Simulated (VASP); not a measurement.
A run of VASP 6.6.1 is set up as follows.

INCAR

```
SYSTEM = Cs7Pb2Br12
PREC = Accurate
ENCUT = 400
EDIFF = 1E-6
ISMEAR = -1
SIGMA = 0.05
LREAL = .False.
LASPH = .True.
NELM = 120
ALGO = Normal
ISIF = 2
LWAVE = .False.
LCHARG = .False.
GGA = PE
NELECT = 176.0
NBANDS = 104
GGA_COMPAT = .False.
```

The input KPOINTS:

```
regular mesh
0
Gamma
  1 1 1
  0 0 0
```

File POSCAR:

```
Cs7Pb2Br12
1.0
    6.8650000000      3.9635100000      5.7733330000
   -6.8650000000      3.9635100000      5.7733330000
    0.0000000000     -7.9270190000      5.7733330000
Cs Pb Br
7 2 12
Direct
    1.1615075730      0.8205170413      0.4787896155
    0.1126497823      0.5366410423      0.8257669972
    0.7905375996      0.1614917147      0.6084730852
    0.3865154454      0.1448839815      0.6357253518
    0.7633739667      0.3648888975      0.1385616894
    0.2913070703      0.2375415932      0.0664054125
    0.5118745346      0.7089029396      1.0527619180
   -0.0462578062     -0.0674959708      0.0313403774
    0.5053713760      0.5716495989      0.4687239181
    0.0400918641      0.2340758408      0.8661094972
    0.9680446478      0.1209652596      0.2486056433
    0.2219829611      0.8652604556     -0.0795759220
    0.5202830244      0.3249589166      0.3580318005
    0.1947176493      0.4625982028      0.4887812118
    0.4271420014      0.9714828608      0.3092793934
    1.2048927598      0.5935744787      0.1348354135
   -0.2102068810      0.8080888218      0.8079091334
    0.6489309517      0.1177583370      0.9366422185
    0.5347035127      0.8336255812      0.6363534699
    0.7338428356      0.6737991357      0.2942345704
    0.5891508858      0.4407167998      0.6917721366
```

Potentials or basis: VASP PAW PBE potentials, release 64 (Cs_sv, Pb_d, Br).

Run with:

```console
$ cat potpaw_PBE.64/Cs_sv/POTCAR potpaw_PBE.64/Pb_d/POTCAR potpaw_PBE.64/Br/POTCAR > POTCAR
$ mpirun -np 1 vasp_gam > vasp.out
```

(1) Predict the largest force.

Answers

(1) 2.150 eV/Å.

Caveat: the k points lie up to 0.64 Å⁻¹ apart; the cell carries a net charge on a neutralising background, which shifts energy and pressure; the atoms stand as in a frame of molecular dynamics.

Timing: the PBE single point behind this (21 atoms in its input) took 2.3 min of wall time on one MPI rank of Intel Xeon 8481C. The host was shared, so the time is rough.
